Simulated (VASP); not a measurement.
A run of VASP 6.6.1 is set up as follows.

File POSCAR:

```
SiO2
1.0
    0.0000000000      5.0813926245      7.0944097522
    5.0813926245      0.0000000000      7.0944097522
    5.0813926245      5.0813926245      0.0000000000
Si O
8 16
Direct
    0.2500000000      0.2500000000      0.4557662946
    0.7500000000      0.7500000000      0.9557662946
    0.0807662946      0.6692337054      0.1250000000
    0.5807662946      0.1692337054      0.6250000000
    0.4192337054      0.8307662946      0.3750000000
    0.9192337054      0.3307662946      0.8750000000
    0.0000000000      0.0000000000      0.2942337054
    0.5000000000      0.5000000000      0.7942337054
    0.0892867349      0.2360795005      0.6696805068
    0.5892867349      0.7360795005      0.1696805068
    0.4860795005      0.3392867349      0.7549532578
    0.9860795005      0.8392867349      0.2549532578
    0.4107132651      0.2639204995      0.4950467422
    0.9107132651      0.7639204995      0.9950467422
    0.2053194932      0.8700467422      0.3889204995
    0.7053194932      0.3700467422      0.8889204995
    0.0139204995      0.1607132651      0.0803194932
    0.5139204995      0.6607132651      0.5803194932
    0.3799532578      0.0446805068      0.3610795005
    0.8799532578      0.5446805068      0.8610795005
    0.2946805068      0.6299532578      0.9642867349
    0.7946805068      0.1299532578      0.4642867349
    0.1200467422      0.4553194932      0.2857132651
    0.6200467422      0.9553194932      0.7857132651
```

INCAR.step1

```
PREC = Accurate
ENCUT = 580
EDIFF = 1E-5
ISMEAR = 0
SIGMA = 0.01
LREAL = F
LASPH = T
NELM = 120
ALGO = Normal
ISIF = 2
LWAVE = T
LCHARG = F
NBANDS = 82
GGA = PE
GGA_COMPAT = F
```

File INCAR.step2:

```
PREC = Accurate
ENCUT = 580
EDIFF = 1E-6
ISMEAR = 0
SIGMA = 0.01
LREAL = F
LASPH = T
NELM = 120
ALGO = Normal
ISIF = 2
LWAVE = F
LCHARG = F
METAGGA = R2SCAN
LHFCALC = T
AEXX = 0.1
LMIXTAU = T
PRECFOCK = Fast
NBANDS = 82
ISTART = 1
GGA_COMPAT = F
```

File KPOINTS:

```
regular mesh
0
Gamma
  1 1 1
```

Potentials or basis: VASP PAW PBE potentials, release 64 (Si, O).

Launch:

```bash
$ cat potpaw_PBE.64/Si/POTCAR potpaw_PBE.64/O/POTCAR > POTCAR
$ cp INCAR.step1 INCAR
$ mpirun -np 1 vasp_gam > vasp.out
$ cp INCAR.step2 INCAR
$ mpirun -np 1 vasp_gam > vasp.out
```

**Question.** Estimate the largest force.

**Answer.** 0.348 eV/Å.

**Question.** Predict the pressure.

**Answer.** -5.6 GPa.

Stress tensor (GPa, compression positive):
```
-5.59  0.00  0.00
 0.00 -5.59  0.00
 0.00  0.00 -5.75
```

Caveat: the k points lie up to 0.98 Å⁻¹ apart, too coarse for converged energies, forces and pressures; the PAW data sets were made with another functional, which shifts forces and pressure a little.

Run time: the r2SCANh single point behind this (24 atoms in its input) needed 14 min of wall time on one MPI rank of Intel Xeon 8259CL. The host was shared with other jobs, which can slow a run.
